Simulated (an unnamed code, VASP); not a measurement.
# One calculation of CuO, two programs

File INCAR:

```
  ALGO = Normal
  EDIFF = 1E-6
  ENCUT = 520
  GGA = CA
  ISIF = 2
  ISMEAR = -1
  LASPH = True
  LCHARG = True
  LELF = True
  LREAL = False
  LVHAR = True
  LWAVE = False
  NBANDS = 25
  NELM = 80
  PREC = Accurate
  SIGMA = 0.05
```

Contents of KPOINTS:

```
k-points
0
Gamma
  9 9 5
```

File POSCAR:

```
CuO
1.0
    2.9359761050      0.0000000000      0.0000000000
    0.0398390851      2.9357502767      0.0000000000
    0.0178385202      0.0175831220      5.2778618209
Cu O
2 2
Direct
    0.0000000000      0.5000000000      0.0000000000
    0.5000000000      0.0000000000      0.5000000000
    0.9984239700      0.0016717800      0.7498871000
    0.0015760300      0.9983282200      0.2501129000
```

File input.yaml:

```yaml
crystal:
  lattice:
    - [2.935976105, 0.0, 0.0]
    - [0.0398390851, 2.9357502767, 0.0]
    - [0.0178385202, 0.017583122, 5.2778618209]
  atoms:
    - { symbol: Cu, position: [0.0, 0.5, 0.0] }
    - { symbol: Cu, position: [0.5, 0.0, 0.5] }
    - { symbol: O, position: [0.99842397, 0.00167178, 0.7498871] }
    - { symbol: O, position: [0.00157603, 0.99832822, 0.2501129] }
kpoints:
  mp_grid: { grid: [9, 9, 5] }
scf:
  occupations: { method: fermi_dirac, width: 0.05 }
hamiltonian:
  xc: lda
  pseudopotentials: { kind: all_electron, lapw: { basis_error: 0.002 } }
output:
  forces: true
  stress: true
  eigenvalues: true
```

Change from the starting cell: volume scaled by 1.06.

Alike in both runs: task single point; functional LDA; k mesh 9 × 9 × 5; occupations fermi-dirac, width 0.05 eV; no spin polarisation.

```csv
,VASP,unnamed code
version,VASP 6.6.1,unnamed code
potentials or method,"VASP PAW LDA potentials, release 64 (Cu, O), cutoff 520 eV","all-electron LAPW, scalar-relativistic"
```

|  | VASP | unnamed code | unnamed code less VASP |
| --- | --- | --- | --- |
| gap on the k mesh at the Fermi level (eV) | none | none | - |
| pressure (GPa) | -15.6 | -16.2 | -0.57 |
| traceless stress, the component that is largest in VASP (GPa) | -5.77 | -6.00 | -0.223 |
| rms of the force components (eV/Å) | 0.007 | 0.007 | +0.0005 |

LDA's correlation is that of Perdew and Zunger in VASP and of Perdew and Wang (1992) in the unnamed code. Atom by atom the forces differ by 0.001 eV/Å (rms over components). A gap of «none» marks a metal or a gap that the smearing closes. The unnamed code ran all-electron here, and VASP with PAW potentials.

Run times:

|  | VASP | unnamed code |
| --- | --- | --- |
| wall time | not given | 61 s |
| run on | 1 core | 2 threads |
| processor | Intel Xeon Platinum 8559C (Emerald Rapids) | Arm Neoverse V1 |
| launch command | `mpirun -np 1 vasp_std > vasp.out` | `dft run input.yaml --threads 2 --pin off --max-ram 8192MiB --backend cpu --events-out ev --progress --plain --runs-dir out` |

Each run was timed once on a host shared with other jobs, which can slow it. A run may also have computed things that aren't shown. The unnamed code was a development build. These times show the scale of the cost.
